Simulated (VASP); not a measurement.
Write the native input for VASP 6.6.1 that does the following.

```
Task                   : single point
Functional             : r2SCAN
Potentials or basis    : VASP PAW PBE potentials, release 64 (B, P)
Cutoff                 : 520 eV
k mesh                 : 10 × 10 × 10
Occupations            : gaussian, width 0.01 eV
Spin                   : no spin polarisation
Dipole correction      : no
Further INCAR settings : ALGO = Normal; EDIFF = 1e-06; NBANDS = 11
```

Crystal: BP.

```xyz
2
Lattice="-0.0352 2.2785 2.2785 2.2785 -0.0352 2.2785 2.2785 2.2785 -0.0352" Properties=species:S:1:pos:R:3 pbc="T T T"
B    -0.0024   -0.0024   -0.0024
P     1.1329    1.1329    1.1329
```

This cell differs from its parent crystal: epitaxial 111 strain +2.0%.

One way to write it, as run:

POSCAR

```
BP
1.0
   -0.0352077424      2.2784742399      2.2784742399
    2.2784742399     -0.0352077424      2.2784742399
    2.2784742399      2.2784742399     -0.0352077424
B P
1 1
Direct
   -0.0005382679     -0.0005382679     -0.0005382679
    0.2505382679      0.2505382679      0.2505382679
```

INCAR.step1

```
SYSTEM = BP
PREC = Accurate ; ENCUT = 520
ISMEAR = 0 ; SIGMA = 0.01
LREAL = .False. ; LASPH = .True.
NELM = 60 ; NBANDS = 11
GGA = PE ; ALGO = Normal
EDIFF = 1E-4 ; LWAVE = .True.
LCHARG = .False.
```

INCAR.step2

```
SYSTEM = BP
PREC = Accurate ; ENCUT = 520
EDIFF = 1E-6 ; ISMEAR = 0
SIGMA = 0.01 ; LREAL = .False.
LASPH = .True. ; NELM = 60
ALGO = Normal ; ISIF = 2
LWAVE = .False. ; LCHARG = .False.
METAGGA = R2SCAN ; LMIXTAU = .True.
NBANDS = 11 ; ISTART = 1
```

KPOINTS

```
regular mesh
0
Gamma
  10 10 10
  0 0 0
```

Potentials or basis: VASP PAW PBE potentials, release 64 (B, P).

The run is started by

```bash
$ cat potpaw_PBE.64/B/POTCAR potpaw_PBE.64/P/POTCAR > POTCAR
$ cp INCAR.step1 INCAR
$ mpirun -np 1 vasp_std > vasp.out
$ cp INCAR.step2 INCAR
$ mpirun -np 1 vasp_std > vasp.out
```

It gave:

```yaml
Pressure: -6.2 GPa
Band_gap_on_the_k_mesh: 1.37 eV (least direct gap 3.35 eV)
```

Caveat: the cell differs from its parent crystal (epitaxial 111 strain +2.0%); the cell stands under tension; the PAW data sets were made with another functional, which shifts forces and pressure a little.

It took 99 s on 1 thread of Intel Xeon 8259CL, with other jobs on the host, peak memory 0.16 GiB.
